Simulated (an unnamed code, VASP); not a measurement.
**Two plane-wave programs on CsCl**

```
CELL_PARAMETERS angstrom
0.00000 3.53793 3.53793
3.53793 0.00000 3.53793
3.53793 3.53793 0.00000
ATOMIC_POSITIONS crystal
Cs 0.00000 0.00000 0.00000
Cl 0.50000 0.50000 0.50000
```

Alike in both runs: functional PBE; k mesh 5 × 5 × 5; no spin polarisation.

The unnamed code relaxed the structure, and its values are those at the end. VASP's run is a single point on that final structure, the one shown.

```csv
,VASP,unnamed code
version,VASP 6.6.1,unnamed code
potentials or method,"VASP PAW PBE potentials, release 64 (Cs_sv, Cl)",PAW plane waves
plane-wave cutoff (eV),500,420
occupations,"methfessel-paxton of order 1, width 0.0818 eV","cold, width 0.0818 eV"
valence electrons in the cell,16,16
```

|  | VASP | unnamed code | unnamed code less VASP |
| --- | --- | --- | --- |
| gap on the k mesh at the Fermi level (eV) | 4.84 | 4.85 | +0.008 |
| pressure (GPa) | 0.0 | 0.0 | 0.00 |

Neither program's run includes spin-orbit coupling.

Run times:

|  | unnamed code | VASP |
| --- | --- | --- |
| wall time | 4.9 s | not given |
| run on | 1 thread | 1 core |
| processor | Arm Neoverse V1 | Intel Xeon 8259CL |
| launch command | `dft run input.yaml --threads 1 --pin off --max-ram 2560MiB --backend cpu --events-out ev --progress --plain --runs-dir out` | `mpirun -np 1 vasp_std > vasp.out` |

Each time is that of a single run on a host shared with other jobs, which can slow it. The unnamed code's time covers its whole relaxation, of 5 steps. The unnamed code was a development build. These times show the scale of the cost.
